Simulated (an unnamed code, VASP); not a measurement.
## Two plane-wave programs on MnS

```
Mn S
1.0
     0.00000    2.79500    2.79500
     2.79500    0.00000    2.79500
     2.79500    2.79500    0.00000
Mn S
1 1
Direct
  0.00000 0.00000 0.00000
  0.75000 0.75000 0.75000
```

Change from the starting cell: parallel moments scaled by 0.1, free total moment.

Alike in both runs: task single point; functional PBEsol; k mesh 6 × 6 × 6; occupations fermi-dirac, width 0.1 eV; collinear spin; Hubbard terms Mn d U = 3.9 eV.

|  | VASP | unnamed code |
| --- | --- | --- |
| version | VASP 6.6.1 | unnamed code |
| potentials or method | VASP PAW PBE potentials, release 64 (Mn_pv, S) | PAW, plane waves, scalar-relativistic |
| plane-wave cutoff (eV) | 500 | 420 |
| valence electrons in the cell | 19 | 21 |

|  | VASP | unnamed code | unnamed code less VASP |
| --- | --- | --- | --- |
| pressure (GPa) | -3.6 | 2.7 | +6.37 |
| net moment per atom (μB) | 0.49 | 2.50 | +2.012 |
| size of the moment on the site where the two differ most (μB) | 0.80 | 4.33 | +3.536 |

The net moments are unlike, so the other rows may belong to different states. VASP's potentials were made for PBE, not for PBEsol. Site moments also hang on the region over which each program counts them. The programs project onto different local orbitals, so the same U acts differently, and such runs can settle in different states. VASP's potentials hold 19 valence electrons a cell and the unnamed code's 21, so a difference there can come from the potentials and not from the codes.
